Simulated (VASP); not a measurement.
# Al2O3 (Pn-3m) in VASP: single point with PBE

Aim: the single point of Al2O3 with PBE.

Everything below comes from runs of VASP 6.6.1. Logs are shortened: lines on timing, memory, paths and dates and some standing lists are left out, and cuts for length are marked.

### 1 The cell of the first run

The structure is cubic, space group Pn-3m (No. 224). Conventional cell: a = 4.618 Å, b = 4.618 Å, c = 4.618 Å, α = 90.00°, β = 90.00°, γ = 90.00°. Al (site symmetry -3m) has 6 O at 2.00 Å within 2.6 Å. Within 2.6 Å of O (site symmetry -42m) lie 4 Al at 2.00 Å and 4 O at 2.31 Å.

### 2 Single point, PBE

Contents of INCAR:

```
SYSTEM = Al2O3
ALGO = Normal
EDIFF = 1E-6
ENCUT = 600
GGA = PE
GGA_COMPAT = .False.
ISIF = 2
ISMEAR = -1
KPAR = 4
LASPH = .True.
LCHARG = .True.
LREAL = .False.
LVHAR = .True.
LWAVE = .False.
NBANDS = 35
NELM = 120
PREC = Accurate
SIGMA = 0.06122561905347299
```

Contents of KPOINTS:

```
k-points
0
Gamma
  24 24 24
  0 0 0
```

Contents of POSCAR:

```
Al2O3
1.0
    4.6178974122      0.0000000000      0.0000000000
    0.0000000000      4.6178974122      0.0000000000
    0.0000000000      0.0000000000      4.6178974122
Al O
4 6
Direct
    0.2500000000      0.2500000000      0.2500000000
    0.7500000000      0.7500000000      0.2500000000
    0.7500000000      0.2500000000      0.7500000000
    0.2500000000      0.7500000000      0.7500000000
    0.5000000000      0.0000000000      0.0000000000
    0.0000000000      0.5000000000      0.0000000000
    0.0000000000      0.0000000000      0.5000000000
    0.5000000000      0.5000000000      0.0000000000
    0.5000000000      0.0000000000      0.5000000000
    0.0000000000      0.5000000000      0.5000000000
```

Potentials or basis: VASP PAW PBE potentials, release 64 (Al, O).

The run is started by

```bash
cat potpaw_PBE.64/Al/POTCAR potpaw_PBE.64/O/POTCAR > POTCAR
mpirun -np 4 vasp_std > vasp.out
```

OUTCAR:

```text
SYSTEM = Al2O3
   EDIFF = 1E-6
   ENCUT = 600
   GGA = PE
   ISIF = 2
   ISMEAR = -1
   LASPH = .True.
   LREAL = .False.
   NELM = 120
   PREC = Accurate

 ion  position               nearest neighbor table
   1  0.250  0.250  0.250-   5 2.00   6 2.00   7 2.00   8 2.00   9 2.00  10 2.00   2 3.27   3 3.27
                             4 3.27   3 3.27   4 3.27   2 3.27   4 3.27   4 3.27   2 3.27   3 3.27
   2  0.750  0.750  0.250-   5 2.00   6 2.00   7 2.00   8 2.00   9 2.00  10 2.00   1 3.27   3 3.27
                             4 3.27   3 3.27   4 3.27   1 3.27   3 3.27   3 3.27   1 3.27   4 3.27
   3  0.750  0.250  0.750-   5 2.00   6 2.00   7 2.00   8 2.00   9 2.00  10 2.00   1 3.27   2 3.27
                             4 3.27   1 3.27   2 3.27   2 3.27   4 3.27   2 3.27   1 3.27   4 3.27
   4  0.250  0.750  0.750-   5 2.00   6 2.00   7 2.00   8 2.00   9 2.00  10 2.00   1 3.27   2 3.27
                             3 3.27   1 3.27   2 3.27   1 3.27   3 3.27   1 3.27   2 3.27   3 3.27
   5  0.500  0.000  0.000-   1 2.00   2 2.00   3 2.00   4 2.00
   6  0.000  0.500  0.000-   1 2.00   2 2.00   3 2.00   4 2.00
   7  0.000  0.000  0.500-   1 2.00   2 2.00   3 2.00   4 2.00
   8  0.500  0.500  0.000-   1 2.00   2 2.00   3 2.00   4 2.00
   9  0.500  0.000  0.500-   1 2.00   2 2.00   3 2.00   4 2.00
  10  0.000  0.500  0.500-   1 2.00   2 2.00   3 2.00   4 2.00

  LATTYP: Found a simple cubic cell.
 ALAT       =     4.6178974122

  Lattice vectors:

 A1 = (   4.6178974122,   0.0000000000,   0.0000000000)
 A2 = (   0.0000000000,   4.6178974122,   0.0000000000)
 A3 = (   0.0000000000,   0.0000000000,   4.6178974122)

Analysis of symmetry for initial positions (statically):
=====================================================================
 Subroutine PRICEL returns:
 Original cell was already a primitive cell.

 Routine SETGRP: Setting up the symmetry group for a
 simple cubic supercell.

 Subroutine GETGRP returns: Found 48 space group operations
 (whereof 24 operations were pure point group operations)
 out of a pool of 48 trial point group operations.

The static configuration has the point symmetry T_d .
 The point group associated with its full space group is O_h .

Analysis of symmetry for dynamics (positions and initial velocities):
=====================================================================
 Subroutine PRICEL returns:
 Original cell was already a primitive cell.

 Routine SETGRP: Setting up the symmetry group for a
 simple cubic supercell.

 Subroutine GETGRP returns: Found 48 space group operations
 (whereof 24 operations were pure point group operations)
 out of a pool of 48 trial point group operations.

The dynamic configuration has the point symmetry T_d .
 The point group associated with its full space group is O_h .

 Subroutine INISYM returns: Found 48 space group operations
 (whereof 24 operations are pure point group operations),
 and found     1 'primitive' translations

----------------------------------------------------------------------------------------

                                     Primitive cell

  volume of cell :      98.4766

  direct lattice vectors                    reciprocal lattice vectors
     4.617897412  0.000000000  0.000000000     0.216548769  0.000000000  0.000000000
     0.000000000  4.617897412  0.000000000     0.000000000  0.216548769  0.000000000
     0.000000000  0.000000000  4.617897412     0.000000000  0.000000000  0.216548769

  length of vectors
     4.617897412  4.617897412  4.617897412     0.216548769  0.216548769  0.216548769

  position of ions in fractional coordinates (direct lattice)
     0.250000000  0.250000000  0.250000000
     0.750000000  0.750000000  0.250000000
     0.750000000  0.250000000  0.750000000
     0.250000000  0.750000000  0.750000000
     0.500000000  0.000000000  0.000000000
     0.000000000  0.500000000  0.000000000
     0.000000000  0.000000000  0.500000000
     0.500000000  0.500000000  0.000000000
     0.500000000  0.000000000  0.500000000
     0.000000000  0.500000000  0.500000000

  ion indices of the primitive-cell ions
   primitive index   ion index
                 1           1
                 2           2
                 3           3
                 4           4
                 5           5
                 6           6
                 7           7
                 8           8
                 9           9
                10          10

----------------------------------------------------------------------------------------

 KPOINTS: k-points

Automatic generation of k-mesh.
 Grid dimensions read from file:
 generate k-points for:   24   24   24

 Generating k-lattice:

  Cartesian coordinates                     Fractional coordinates (reciprocal lattice)
     0.009022865  0.000000000  0.000000000     0.041666667  0.000000000  0.000000000
     0.000000000  0.009022865  0.000000000     0.000000000  0.041666667  0.000000000
     0.000000000  0.000000000  0.009022865     0.000000000  0.000000000  0.041666667

  Length of vectors
     0.009022865  0.009022865  0.009022865

  Shift w.r.t. Gamma in fractional coordinates (k-lattice)
     0.000000000  0.000000000  0.000000000

 Subroutine IBZKPT returns following result:
 ===========================================

 Found    455 irreducible k-points:

 Following reciprocal coordinates:
            Coordinates               Weight
  0.000000  0.000000  0.000000      1.000000
  0.041667  0.000000  0.000000      6.000000
  0.083333  0.000000  0.000000      6.000000
  0.125000  0.000000  0.000000      6.000000
  0.166667  0.000000  0.000000      6.000000
  0.208333  0.000000  0.000000      6.000000
[... 16 lines left out ...]
  0.416667  0.041667  0.000000     24.000000
  0.458333  0.041667  0.000000     24.000000
 [... further k-points ...]
   k-points           NKPTS =    455   k-points in BZ     NKDIM =    455   number of bands    NBANDS=     35
   number of dos      NEDOS =    301   number of ions     NIONS =     10
   total plane-waves  NPLWV =  64000
   dimension x,y,z NGX =    40 NGY =   40 NGZ =   40
   dimension x,y,z NGXF=    80 NGYF=   80 NGZF=   80
   ions per type =               4   6
   NGX,Y,Z   is equivalent  to a cutoff of  14.40, 14.40, 14.40 a.u.
   NGXF,Y,Z  is equivalent  to a cutoff of  28.80, 28.80, 28.80 a.u.
 SYSTEM =  Al2O3
   PREC   = accura    normal or accurate (medium, high low for compatibility)
   ISTART =      0    job   : 0-new  1-cont  2-samecut
   ICHARG =      2    charge: 1-file 2-atom 10-const
   ISPIN  =      1    spin polarized calculation?
   LNONCOLLINEAR =      F non collinear calculations
   LSORBIT =      F    spin-orbit coupling
   LASPH  =      T    aspherical Exc in radial PAW
   ENCUT  =  600.0 eV  44.10 Ry    6.64 a.u.   9.22  9.22  9.22*2*pi/ulx,y,z
   NELM   =    120;   NELMIN=  2; NELMDL= -5     # of ELM steps
   EDIFF  = 0.1E-05   stopping-criterion for ELM
   LREAL  =      F    real-space projection
   EDIFFG = 0.1E-04   stopping-criterion for IOM
   NSW    =      0    number of steps for IOM
   IBRION =     -1    ionic relax: 0-MD 1-quasi-New 2-CG
   NFREE  =      0    steps in history (QN), initial steepest desc. (CG)
   ISIF   =      2    stress and relaxation
   ISYM   =      2    0-nonsym 1-usesym 2-fastsym
   POTIM  = 0.5000    time-step for ionic-motion
   TEBEG  =    0.0;   TEEND  =   0.0 temperature during run
   PSTRESS=    0.0 pullay stress
   NELECT =      48.0000    total number of electrons
   NUPDOWN=      -1.0000    fix difference up-down
   EMIN   =  10.00;   EMAX   =-10.00  energy-range for DOS
   EFERMI =   0.00;   METHOD = LEGACY
   ISMEAR =    -1;   SIGMA  =   0.06  broadening in eV -4-tet -1-fermi 0-gaus
   EFERMI_NEDOS =   21; number of points for ismear=-14 and -15
   IALGO  =     38    algorithm
   IMIX   =      4    mixing-type and parameters
     AMIX     =   0.40;   BMIX     =  1.00
     AMIX_MAG =   1.60;   BMIX_MAG =  1.00
  volume/ion in A,a.u.               =       9.85        66.46
  Fermi-wavevector in a.u.,A,eV,Ry     =   1.288381  2.434687 22.584657  1.659925
  Thomas-Fermi vector in A             =   2.420338
   LORBIT       =      0    0 simple, 1 ext, 2 COOP (PROOUT), +10 PAW based schemes
   GGA     = PE    functional components
   LHFCALC =     F    Hartree Fock is set to
   AEXX    =    0.0000 exact exchange contribution
   IVDW    =     0    specifies the selected vdW correction
   LEPSILON=     F    determine dielectric tensor
   LRPA    =     F    only Hartree local field effects (RPA)
 non-spin polarized calculation
  energy-cutoff  :      600.00
  volume of cell :       98.48
 maximum number of plane-waves:      3328
 NGX is ok and might be reduce to    40

 number of electron      47.9999987 magnetization

 Free energy of the ion-electron system (eV)
  ---------------------------------------------------
  ext. energy  EPLUGINS =         0.00000000
  ---------------------------------------------------
  free energy    TOTEN  =       -66.12807519 eV

  energy without entropy =      -66.11436747  energy(sigma->0) =      -66.12122133

 E-fermi :   6.9751     XC(G=0): -10.9437

 val. band max:        6.9500045600   @ k =   0.1250   0.0833   0.0417
 cond. band min:       6.9918889617   @ k =   0.1667   0.0417   0.0417
 fundamental gap:      0.0418844017
 Fermi energy:         6.9751200944

 k-point     1 :       0.0000    0.0000    0.0000
  band No.  band energies     occupation
      1     -13.4874      2.00000
      2     -11.9361      2.00000
      3     -11.9361      2.00000
      4     -10.1707      2.00000
      5     -10.1707      2.00000
      6      -9.6532      2.00000
[... 27 lines left out ...]
     34      16.1202      0.00000
     35      16.1202      0.00000
[... 843 lines left out ...]
      5     -10.0627      2.00000
      6     -10.0092      2.00000
[... 27 lines left out ...]
     34      15.0592      0.00000
     35      18.0862      0.00000

 [... further k-points ...]

------------------------ aborting loop because EDIFF is reached ----------------------------------------

  FORCE on cell =-STRESS in cart. coord.  units (eV):
  Direction    XX          YY          ZZ          XY          YZ          ZX
  --------------------------------------------------------------------------------------
  -------------------------------------------------------------------------------------
  Total       -0.2602300     -0.2602300     -0.2602300      0.0000000      0.0000000      0.0000000
  in kB       -4.2338465     -4.2338465     -4.2338465      0.0000000      0.0000000      0.0000000
  external PRESSURE =      -4.2338465 kB  Pullay stress =       0.0000000 kB

 VOLUME and BASIS-vectors are now :
 -----------------------------------------------------------------------------
  energy-cutoff  :      600.00
  volume of cell :       98.48
      direct lattice vectors                 reciprocal lattice vectors
     4.617897412  0.000000000  0.000000000     0.216548769  0.000000000  0.000000000
     0.000000000  4.617897412  0.000000000     0.000000000  0.216548769  0.000000000
     0.000000000  0.000000000  4.617897412     0.000000000  0.000000000  0.216548769

 POSITION                                       TOTAL-FORCE (eV/Angst)
 -----------------------------------------------------------------------------------
      1.15447      1.15447      1.15447         0.000000     -0.000000     -0.000000
      3.46342      3.46342      1.15447        -0.000000      0.000000      0.000000
      3.46342      1.15447      3.46342         0.000000     -0.000000     -0.000000
      1.15447      3.46342      3.46342        -0.000000     -0.000000     -0.000000
      2.30895      0.00000      0.00000         0.000000      0.000000      0.000000
      0.00000      2.30895      0.00000         0.000000     -0.000000     -0.000000
      0.00000      0.00000      2.30895        -0.000000     -0.000000      0.000000
      2.30895      2.30895      0.00000         0.000000      0.000000      0.000000
      2.30895      0.00000      2.30895        -0.000000      0.000000      0.000000
      0.00000      2.30895      2.30895        -0.000000     -0.000000      0.000000
 -----------------------------------------------------------------------------------
    total drift:                               -0.000000      0.000000     -0.000000

  FREE ENERGIE OF THE ION-ELECTRON SYSTEM (eV)
  ---------------------------------------------------
  free  energy   TOTEN  =       -66.1280751882 eV

  energy  without entropy=      -66.1143674668  energy(sigma->0) =      -66.12122133
```

It took 7.5 min on 4 MPI ranks of Oxide Virtual Turin-like, shared host; peak memory 1.2 GiB.

Results:

| Item | Value |
| --- | --- |
| Free energy | -66.1281 eV |
| Pressure | -0.4 GPa |
| Band gap on the k mesh | zero (bands 24 and 25 overlap by 0.04 eV) |

Levels at points of the mesh, in eV from the Fermi level:
```
           k point  band 20  band 21  band 22  band 23  band 24  band 25  band 26  band 27  band 28  band 29
(0.00, 0.00, 0.00)    -0.23    -0.23    -0.23    -0.19    -0.19    -0.19     0.24     5.74     5.74     5.74
(0.50, 0.00, 0.00)    -3.25    -0.27    -0.27    -0.16    -0.16     1.77     1.77     6.23     6.23     7.21
(0.50, 0.50, 0.00)    -3.60    -2.80    -2.80    -0.21    -0.21     3.39     3.39     5.20     5.20     6.95
(0.50, 0.50, 0.50)    -3.54    -3.54    -3.34    -3.34    -3.34     4.73     4.91     5.29     5.29     5.29
```

Caveat: semilocal functionals underestimate gaps, and a narrow one can read as zero.

The gap in the log of VASP goes by the Fermi energy; the results here count the filled bands.